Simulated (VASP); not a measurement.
# CuSi16Ni16 (a cell with a defect) in VASP: single point with PBE

Aim: the single point of CuSi16Ni16 (a cell with a defect) with PBE.

Everything below comes from runs of VASP 6.6.1. Logs are shortened: lines on timing, memory, paths and dates and some standing lists are left out, and cuts for length are marked.

## (1) The cell of the first run

The cell holds a defect, 33 atoms: a = 8.324 Å, b = 8.324 Å, c = 8.324 Å, α = 103.76°, β = 131.83°, γ = 95.47°.

## (2) Single point, PBE

Input file INCAR:

```
ALGO     = Normal         # electronic algorithm
EDIFF    = 1E-6           # SCF threshold, eV
ENCUT    = 520            # plane-wave cutoff, eV
GGA      = PE             # functional
ISIF     = 2              # what is computed and relaxed
ISMEAR   = 1              # smearing method
LASPH    = T              # aspherical terms in the spheres
LCHARG   = F              # write CHGCAR
LREAL    = Auto         
LWAVE    = F              # write WAVECAR
NBANDS   = 140            # bands
NELM     = 80             # most SCF steps
PREC     = Accurate       # precision mode
SIGMA    = 0.1            # smearing width, eV
```

Input file KPOINTS:

```
k-points
0
Gamma
  3 2 3
```

Input file POSCAR:

```
CuSi16Ni16
1.0
   -5.1384089300      3.3970617500      5.5985038700
    5.1384089300     -3.3970617500      5.5985038700
    5.1384089300      3.3970617500     -5.5985038700
Si Ni Cu
16 16 1
Direct
    0.1650591591      0.2046964381      0.7878780196
    0.2949717165      0.7990867163      0.2519205850
    0.6672657194      0.1993266603      0.2901478376
    0.6611645795      0.6996696149      0.7902458597
    0.3283053247      0.2958804286      0.2188287057
    0.3345675793      0.8009191563      0.7440094676
    0.8284509456      0.2971301616      0.7160059683
    0.8391593954      0.7884363884      0.2181022506
    0.3297126332      0.1203155754      0.5437137740
    0.3204932770      0.5913197009      0.0228874514
    0.8317075253      0.1242834543      0.0487791390
    0.8313834271      0.6189004946      0.5498994410
    0.1616037249      0.3857161915      0.4651304582
    0.1563489797      0.8971223533      0.9492211594
    0.6646220083      0.3825108177      0.9684012559
    0.6999234954      0.8929334186      0.4965899214
    0.4669608742      0.1008469917      0.8859251775
    0.4780145100      0.5964980777      0.3890803563
    0.9678131351      0.0941071230      0.3832228618
    0.9629674123      0.5993349299      0.8831423223
    0.0141603304      0.3858971000      0.1079920791
    0.0343821744      0.9026096348      0.6165249413
    0.5270104378      0.4004604247      0.6235832455
    0.5312946522      0.8982152486      0.1356736960
    0.0232776017      0.4058444532      0.6286798342
    0.0126916879      0.9151254161      0.1187823859
    0.5250443789      0.4024896293      0.1340143280
    0.5582639117      0.9230164019      0.6628654109
    0.4654133042      0.0896898540      0.3754147944
    0.4699861446      0.5877537219      0.8805741409
    0.9703281659      0.0962822627      0.8786519982
    0.9315667945      0.5715701503      0.3669330326
    0.2051632663      0.6702720657      0.3891116528
```

Potentials or basis: VASP PAW PBE potentials, release 64 (Si, Ni, Cu).

Started as:

```console
cat potpaw_PBE.64/Si/POTCAR potpaw_PBE.64/Ni/POTCAR potpaw_PBE.64/Cu/POTCAR > POTCAR
mpirun -np 1 vasp_std > vasp.out
```

OUTCAR:

```text
EDIFF = 1E-6
   ENCUT = 520
   GGA = PE
   ISIF = 2
   ISMEAR = 1
   LASPH = T
   LREAL = Auto
   NELM = 80
   PREC = Accurate

 ion  position               nearest neighbor table
   1  0.165  0.205  0.788-  22 2.29  27 2.30  25 2.30  31 2.39  17 2.40  19 2.40   7 2.68   5 2.70
                            10 2.95   9 3.12
   2  0.295  0.799  0.252-  33 2.14  29 2.27  26 2.27  20 2.28  28 2.34  18 2.36  14 2.37  16 2.39
                            10 2.39  24 2.85   9 2.99
   3  0.667  0.199  0.290-  24 2.28  25 2.29  27 2.31  17 2.39  29 2.40  19 2.40   7 2.67   5 2.72
                            11 3.09
   4  0.661  0.700  0.790-  23 2.27  26 2.29  28 2.31  30 2.37  20 2.39  18 2.41   8 2.63   6 2.73
                            33 2.85  12 3.13
   5  0.328  0.296  0.219-  18 2.28  31 2.29  29 2.32  27 2.35  21 2.39  23 2.40   1 2.70   3 2.72
                            14 3.06
   6  0.335  0.801  0.744-  33 2.25  17 2.28  24 2.31  30 2.31  22 2.32  28 2.57  32 2.58   4 2.73
                            14 2.95
   7  0.828  0.297  0.716-  20 2.29  31 2.31  29 2.32  21 2.34  25 2.36  23 2.40   3 2.67   1 2.68
                            16 3.10
   8  0.839  0.788  0.218-  19 2.32  30 2.32  32 2.33  22 2.36  26 2.37  24 2.50   4 2.63  33 2.78
                            15 3.09
   9  0.330  0.120  0.544-  19 2.30  29 2.30  17 2.32  23 2.38  28 2.48  26 2.49  15 2.66  13 2.71
                             2 2.99   1 3.12
  10  0.320  0.591  0.023-  30 2.22  25 2.30  27 2.31  18 2.37  20 2.38   2 2.39  24 2.51   1 2.95
                            16 3.00  14 3.00
  11  0.832  0.124  0.049-  21 2.27  28 2.30  19 2.30  17 2.32  26 2.33  31 2.34  13 2.62  15 2.65
                             3 3.09
  12  0.831  0.619  0.550-  32 2.15  18 2.24  20 2.26  25 2.41  22 2.47  27 2.47  14 2.62  16 2.63
                             4 3.13
  13  0.162  0.386  0.465-  25 2.29  21 2.34  23 2.35  32 2.41  30 2.44  19 2.44  11 2.62  33 2.65
                             9 2.71
  14  0.156  0.897  0.949-  22 2.24  31 2.29   2 2.37  26 2.37  24 2.38  29 2.47  20 2.54  12 2.62
                             6 2.95  10 3.00   5 3.06  16 3.07
  15  0.665  0.383  0.968-  21 2.30  27 2.31  23 2.33  32 2.33  30 2.37  17 2.38  11 2.65   9 2.66
                             8 3.09
  16  0.700  0.893  0.497-  22 2.23  31 2.28  28 2.33  24 2.33   2 2.39  18 2.49  29 2.51  12 2.63
                            10 3.00  14 3.07   7 3.10
  17  0.467  0.101  0.886-   6 2.28   9 2.32  11 2.32  15 2.38   3 2.39   1 2.40  27 2.60  28 2.65
                            22 2.66  24 2.79
  18  0.478  0.596  0.389-  12 2.24   5 2.28   2 2.36  10 2.37  33 2.41   4 2.41  16 2.49  27 2.62
                            23 2.69  28 2.78  21 2.86
  19  0.968  0.094  0.383-   9 2.30  11 2.30   8 2.32   1 2.40   3 2.40  13 2.44  22 2.61  26 2.62
                            25 2.67  24 2.72
  20  0.963  0.599  0.883-  12 2.26   2 2.28   7 2.29  10 2.38   4 2.39  14 2.54  26 2.68  23 2.70
                            25 2.70  21 2.74
  21  0.014  0.386  0.108-  11 2.27  15 2.30  33 2.30  13 2.34   7 2.34   5 2.39  31 2.51  20 2.74
                            32 2.85  18 2.86
  22  0.034  0.903  0.617-  16 2.23  14 2.24   1 2.29   6 2.32   8 2.36  12 2.47  19 2.61  17 2.66
                            32 2.66  31 2.77
  23  0.527  0.400  0.624-   4 2.27  15 2.33  13 2.35   9 2.38   5 2.40   7 2.40  29 2.65  30 2.67
[... 7 lines left out ...]
  27  0.525  0.402  0.134-   1 2.30   3 2.31  10 2.31  15 2.31   5 2.35  12 2.47  32 2.50  17 2.60
                            18 2.62  30 2.73
  28  0.558  0.923  0.663-  11 2.30   4 2.31  16 2.33   2 2.34  33 2.42   9 2.48   6 2.57  31 2.58
                            17 2.65  29 2.75  18 2.78
  29  0.465  0.090  0.375-   2 2.27   9 2.30   5 2.32   7 2.32   3 2.40  14 2.47  16 2.51  24 2.63
                            23 2.65  28 2.75  26 2.76
  30  0.470  0.588  0.881-  10 2.22   6 2.31   8 2.32   4 2.37  15 2.37  13 2.44  23 2.67  24 2.67
                            27 2.73  25 2.74
  31  0.970  0.096  0.879-  16 2.28   5 2.29  14 2.29   7 2.31  11 2.34   1 2.39  21 2.51  28 2.58
                            26 2.64  22 2.77
  32  0.932  0.572  0.367-  12 2.15  33 2.21  15 2.33   8 2.33  13 2.41  27 2.50   6 2.58  25 2.58
                            22 2.66  21 2.85
  33  0.205  0.670  0.389-   2 2.14  32 2.21   6 2.25  21 2.30  18 2.41  28 2.42  13 2.65   8 2.78
                             4 2.85

  LATTYP: Found a body centered orthorhombic cell.
 ALAT       =     6.7941235000
 B/A-ratio  =     1.5126039231
 C/A-ratio  =     1.6480430095

  Lattice vectors:

 A1 = (   5.1384089300,   3.3970617500,   5.5985038700)
 A2 = (  -5.1384089300,  -3.3970617500,   5.5985038700)
 A3 = (   5.1384089300,  -3.3970617500,  -5.5985038700)

Analysis of symmetry for initial positions (statically):
=====================================================================
 Subroutine PRICEL returns:
 Original cell was already a primitive cell.

 Routine SETGRP: Setting up the symmetry group for a
 body centered orthorhombic supercell.

 Subroutine GETGRP returns: Found  1 space group operations
 (whereof  1 operations were pure point group operations)
[... 149 lines left out ...]

 Subroutine IBZKPT returns following result:
 ===========================================

 Found     10 irreducible k-points:

 Following reciprocal coordinates:
            Coordinates               Weight
  0.000000  0.000000  0.000000      1.000000
  0.333333  0.000000 -0.000000      2.000000
  0.000000  0.500000  0.000000      1.000000
  0.333333  0.500000  0.000000      2.000000
  0.000000  0.000000  0.333333      2.000000
  0.333333  0.000000  0.333333      2.000000
 -0.333333  0.000000  0.333333      2.000000
  0.000000  0.500000  0.333333      2.000000
  0.333333  0.500000  0.333333      2.000000
 -0.333333  0.500000  0.333333      2.000000
   k-points           NKPTS =     10   k-points in BZ     NKDIM =     10   number of bands    NBANDS=    140
   number of dos      NEDOS =    301   number of ions     NIONS =     33
   total plane-waves  NPLWV = 262144
   dimension x,y,z NGX =    64 NGY =   64 NGZ =   64
   dimension x,y,z NGXF=   128 NGYF=  128 NGZF=  128
   ions per type =              16  16   1
   NGX,Y,Z   is equivalent  to a cutoff of  12.78, 12.78, 12.78 a.u.
   NGXF,Y,Z  is equivalent  to a cutoff of  25.56, 25.56, 25.56 a.u.
 SYSTEM =  unknown system
   PREC   = accura    normal or accurate (medium, high low for compatibility)
   ISTART =      0    job   : 0-new  1-cont  2-samecut
   ICHARG =      2    charge: 1-file 2-atom 10-const
   ISPIN  =      1    spin polarized calculation?
   LNONCOLLINEAR =      F non collinear calculations
   LSORBIT =      F    spin-orbit coupling
   LASPH  =      T    aspherical Exc in radial PAW
   ENCUT  =  520.0 eV  38.22 Ry    6.18 a.u.  15.48 15.48 15.48*2*pi/ulx,y,z
   NELM   =     80;   NELMIN=  2; NELMDL= -5     # of ELM steps
   EDIFF  = 0.1E-05   stopping-criterion for ELM
   LREAL  =      T    real-space projection
   EDIFFG = 0.1E-04   stopping-criterion for IOM
   NSW    =      0    number of steps for IOM
   IBRION =     -1    ionic relax: 0-MD 1-quasi-New 2-CG
   NFREE  =      0    steps in history (QN), initial steepest desc. (CG)
   ISIF   =      2    stress and relaxation
   ISYM   =      2    0-nonsym 1-usesym 2-fastsym
   POTIM  = 0.5000    time-step for ionic-motion
   TEBEG  =    0.0;   TEEND  =   0.0 temperature during run
   PSTRESS=    0.0 pullay stress
   NELECT =     235.0000    total number of electrons
   NUPDOWN=      -1.0000    fix difference up-down
   EMIN   =  10.00;   EMAX   =-10.00  energy-range for DOS
   EFERMI =   0.00;   METHOD = LEGACY
   ISMEAR =     1;   SIGMA  =   0.10  broadening in eV -4-tet -1-fermi 0-gaus
   EFERMI_NEDOS =   21; number of points for ismear=-14 and -15
   IALGO  =     38    algorithm
   IMIX   =      4    mixing-type and parameters
     AMIX     =   0.40;   BMIX     =  1.00
     AMIX_MAG =   1.60;   BMIX_MAG =  1.00
  volume/ion in A,a.u.               =      11.85        79.94
  Fermi-wavevector in a.u.,A,eV,Ry     =   1.381686  2.611008 25.974295  1.909057
  Thomas-Fermi vector in A             =   2.506447
   LORBIT       =      0    0 simple, 1 ext, 2 COOP (PROOUT), +10 PAW based schemes
   GGA     = PE    functional components
   LHFCALC =     F    Hartree Fock is set to
   AEXX    =    0.0000 exact exchange contribution
   IVDW    =     0    specifies the selected vdW correction
   LEPSILON=     F    determine dielectric tensor
   LRPA    =     F    only Hartree local field effects (RPA)
 non-spin polarized calculation
 Methfessel and Paxton  Order N= 1 SIGMA  =   0.10
  energy-cutoff  :      520.00
  volume of cell :      390.90
 maximum number of plane-waves:     10544
 NGX is ok and might be reduce to    64
   NGX = 31   NGY = 31   NGZ = 31

 number of electron     235.0000018 magnetization

 Free energy of the ion-electron system (eV)
  ---------------------------------------------------
  ext. energy  EPLUGINS =         0.00000000
  ---------------------------------------------------
  free energy    TOTEN  =      -190.67700635 eV

  energy without entropy =     -190.67907180  energy(sigma->0) =     -190.67769484

 E-fermi :  10.7971     XC(G=0): -12.3271

 val. band max:       10.7880815383   @ k =   0.3333   0.0000  -0.0000
 cond. band min:      10.8419287562   @ k =   0.0000   0.0000   0.3333
 fundamental gap:      0.0538472178
 Fermi energy:        10.7971291444

 k-point     1 :       0.0000    0.0000    0.0000
  band No.  band energies     occupation
      1      -2.6743      2.00000
      2      -1.0404      2.00000
      3      -0.2865      2.00000
      4       0.1574      2.00000
      5       0.6023      2.00000
      6       0.9444      2.00000
[... 1309 lines left out ...]
    128      12.7719     -0.00000
    129      12.9436      0.00000
 [bands above 129 left out]

------------------------ aborting loop because EDIFF is reached ----------------------------------------

  FORCE on cell =-STRESS in cart. coord.  units (eV):
  Direction    XX          YY          ZZ          XY          YZ          ZX
  --------------------------------------------------------------------------------------
  -------------------------------------------------------------------------------------
  Total       17.7814145     18.2540354     18.0218004      1.3671922      1.0768753     -1.6588104
  in kB       72.8807461     74.8178788     73.8660164      5.6037154      4.4137926     -6.7989719
  external PRESSURE =      73.8548804 kB  Pullay stress =       0.0000000 kB

 VOLUME and BASIS-vectors are now :
 -----------------------------------------------------------------------------
  energy-cutoff  :      520.00
  volume of cell :      390.90
      direct lattice vectors                 reciprocal lattice vectors
    -5.138408930  3.397061750  5.598503870     0.000000000  0.147186020  0.089309575
     5.138408930 -3.397061750  5.598503870     0.097306385  0.000000000  0.089309575
     5.138408930  3.397061750 -5.598503870     0.097306385  0.147186020  0.000000000

 POSITION                                       TOTAL-FORCE (eV/Angst)
 -----------------------------------------------------------------------------------
      4.25211      2.54182     -2.34086         0.015916      0.004234      0.008235
      3.88482     -0.85672      4.71471        -0.031536      0.005831      0.035336
     -0.91356      2.57527      3.22723         0.017083     -0.006826      0.012522
      4.25846      2.55371      3.19444        -0.013120      0.001228     -0.013986
      0.95782      0.85352      2.26939         0.009400      0.005016      0.009230
      6.21933      0.94322      2.19169        -0.001221      0.008477     -0.019190
[... 25 lines left out ...]
      0.03564      2.46942      6.36104        -0.009632      0.007337      0.009058
      4.38933     -0.25817      2.72269        -0.004453     -0.019614     -0.025044
 -----------------------------------------------------------------------------------
    total drift:                               -0.006326     -0.001184      0.005983

  FREE ENERGIE OF THE ION-ELECTRON SYSTEM (eV)
  ---------------------------------------------------
  free  energy   TOTEN  =      -190.6770063528 eV

  energy  without entropy=     -190.6790718014  energy(sigma->0) =     -190.67769484
```

Run time: 26 min. Hardware: 1 thread of Intel Xeon Platinum 8488C (Sapphire Rapids), shared host; peak memory 0.77 GiB.

What came out:

- Free energy: -190.6770 eV
- Pressure: 7.4 GPa
- Largest force: 0.048 eV/Å
- Band gap on the k mesh: zero (an odd number of electrons rules out a gap without spin polarisation)

Forces on the atoms (eV/Å):
```
Si   0.016  0.004  0.008
Si  -0.032  0.006  0.035
Si   0.017 -0.007  0.013
Si  -0.013  0.001 -0.014
Si   0.009  0.005  0.009
Si  -0.001  0.008 -0.019
Si   0.007 -0.004  0.002
Si  -0.010 -0.005 -0.016
Si   0.001  0.004  0.010
Si   0.012  0.004 -0.010
Si  -0.006 -0.003  0.007
Si   0.006 -0.001 -0.014
Si  -0.007  0.003  0.004
Si  -0.002  0.018 -0.012
Si  -0.001 -0.003  0.010
Si   0.000 -0.018 -0.011
Ni   0.006 -0.001 -0.006
Ni   0.008  0.001 -0.004
Ni   0.017 -0.003 -0.006
Ni   0.004 -0.002 -0.011
Ni  -0.007  0.005  0.008
Ni  -0.030 -0.006  0.015
Ni  -0.006 -0.003 -0.001
Ni  -0.017  0.009 -0.004
Ni   0.009 -0.010  0.002
Ni   0.019  0.000  0.000
Ni   0.010  0.013  0.004
Ni   0.013  0.002  0.004
Ni   0.005  0.001  0.017
Ni  -0.017 -0.001  0.003
Ni   0.004 -0.004 -0.008
Ni  -0.010  0.007  0.009
Cu  -0.004 -0.020 -0.025
```

Stress tensor (GPa, compression positive):
```
 7.29  0.56 -0.68
 0.56  7.48  0.44
-0.68  0.44  7.39
```

Caveat: the k points lie up to 0.41 Å⁻¹ apart, too coarse for converged energies and pressures of a metal. Spin polarisation is off, so any magnetic state and its effect on volume and gap are missing.
